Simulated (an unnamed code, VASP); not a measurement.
# One calculation of AlO2, two programs

```
CELL_PARAMETERS angstrom
1.48816 -5.40283 0.00000
1.48816 5.40283 0.00000
0.00000 0.00000 3.64661
ATOMIC_POSITIONS crystal
Al 0.33187 0.66813 0.25000
Al 0.66813 0.33187 0.75000
O 0.70582 0.29418 0.25000
O 0.29418 0.70582 0.75000
O 0.93893 0.06107 0.25000
O 0.06107 0.93893 0.75000
```

Alike in both runs: task single point; functional PBE; k mesh 12 × 12 × 10; occupations gaussian, width 0.1 eV; collinear spin.

```csv
,VASP,unnamed code
version,VASP 6.6.1,unnamed code
potentials or method,"VASP PAW PBE potentials, release 64 (Al, O)","scalar-relativistic, plane waves, PAW"
plane-wave cutoff (eV),600,420
valence electrons in the cell,30,30
```

|  | VASP | unnamed code | unnamed code less VASP |
| --- | --- | --- | --- |
| gap on the k mesh at the Fermi level (eV) | none | none | - |
| pressure (GPa) | -0.7 | -0.3 | +0.38 |
| traceless stress, the component that is largest in VASP (GPa) | -0.24 | -0.25 | -0.011 |
| rms of the force components (eV/Å) | 0.013 | 0.016 | +0.0031 |
| net moment per atom (μB) | 0.32 | 0.32 | -0.001 |
| size of the moment on the site where the two differ most (μB) | 0.73 | 0.74 | +0.018 |

Site moments also hang on the region over which each program counts them. Atom by atom the forces differ by 0.004 eV/Å (rms over components). A gap of «none» marks a metal or a gap that the smearing closes.

How long it took:

- unnamed code: 63 s of wall time on 1 thread of an Arm Neoverse V1, started by `dft run input.yaml --threads 1 --pin off --max-ram 2560MiB --backend cpu --events-out ev --progress --plain --runs-dir out`.

Each time is that of a single run on a host shared with other jobs, which can slow it. A time includes anything else that the run computed. The unnamed code was a development build. These times show the scale of the cost.
